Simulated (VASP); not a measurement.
A run of VASP 6.6.1 is set up as follows.

Contents of INCAR:

```
SYSTEM = InBiO2
ALGO = Normal
EDIFF = 1E-6
ENCUT = 600
GGA = PE
GGA_COMPAT = .FALSE.
ISIF = 2
ISMEAR = 0
LASPH = .TRUE.
LCHARG = .TRUE.
LELF = .TRUE.
LREAL = .FALSE.
LVHAR = .TRUE.
LWAVE = .FALSE.
NBANDS = 28
NELM = 120
PREC = Accurate
SIGMA = 0.15
```

Contents of KPOINTS:

```
k-points
0
G
  5 3 3
  0 0 0
```

File POSCAR:

```
InBiO2
1.0
    3.2039948666      0.0000000000      0.0000000000
    0.0000000000      4.5144116563      0.0000000000
    0.0000000000      0.0000000000      6.5453535684
In Bi O
1 1 2
Direct
    0.5000000000      0.5000000000      0.5000000000
    0.5000000000      0.5000000000      0.0000000000
    0.5000000000      0.0000000000      0.1170594501
    0.5000000000      0.0000000000      0.8829405499
```

Potentials or basis: VASP PAW PBE potentials, release 64 (In_d, Bi_d, O).

Launch:

```console
$ cat potpaw_PBE.64/In_d/POTCAR potpaw_PBE.64/Bi_d/POTCAR potpaw_PBE.64/O/POTCAR > POTCAR
$ mpirun -np 1 vasp_std > vasp.out
```

Q: Estimate the pressure.

A: 0.2 GPa.

Q: Estimate the largest force.

A: 0.154 eV/Å.

Q: Estimate the band gap on the k mesh.

A: Zero (bands 20 and 21 overlap by 1.26 eV).

Stress tensor (GPa, compression positive):
```
-0.03  0.00  0.00
 0.00 -0.05  0.00
 0.00  0.00  0.55
```

Caveat: the k points lie up to 0.46 Å⁻¹ apart, too coarse for converged energies and pressures of a metal; spin-orbit coupling is left out, which moves the levels of the heavy elements.

Timing: the PBE single point behind this (4 atoms in its input) needed 23 s of wall time on one MPI rank of Intel Xeon 8481C. The host was shared, so the time is rough.
